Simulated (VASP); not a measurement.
Here is a VASP 6.6.1 calculation.

The input INCAR:

```
PREC = Accurate ; ENCUT = 500
EDIFF = 1E-6 ; ISMEAR = 0
SIGMA = 0.1 ; LREAL = False
LASPH = True ; NELM = 120
ALGO = Normal ; ISIF = 2
LWAVE = False ; LCHARG = True
GGA = PS ; LELF = True
LVHAR = True ; NBANDS = 16
GGA_COMPAT = False
```

KPOINTS

```
Automatic mesh
0
Gamma
  12 12 12
```

The input POSCAR:

```
InAs
1.0
    0.0507281319      3.0791976040      3.0791976040
    3.0791976040      0.0507281319      3.0791976040
    3.0791976040      3.0791976040      0.0507281319
In As
1 1
Direct
    0.0013146121      0.0013146121      0.0013146121
    0.2486853879      0.2486853879      0.2486853879
```

Potentials or basis: VASP PAW PBE potentials, release 64 (In_d, As).

Run with:

```console
$ cat potpaw_PBE.64/In_d/POTCAR potpaw_PBE.64/As/POTCAR > POTCAR
$ mpirun -np 1 vasp_std > vasp.out
```

Question: What does it give for the band gap on the k mesh?

Answer: Zero (filled and empty bands touch).

Question: Predict the pressure.

Answer: -0.5 GPa.

Stress tensor (GPa, compression positive):
```
-0.46 -0.60 -0.60
-0.60 -0.46 -0.60
-0.60 -0.60 -0.46
```

Caveat: the cell differs from its parent crystal (strained cell); semilocal functionals underestimate gaps, so a narrow gap can read as zero; the PAW data sets were made with another functional, which shifts forces and pressure a little; spin-orbit coupling is left out, which moves the levels of the heavy elements.

Cost: the PBEsol single point behind this (2 atoms in its input) took 2.3 min on one MPI rank of Intel Xeon Platinum 8259CL (Skylake/Cascade Lake). The host was shared with other jobs.
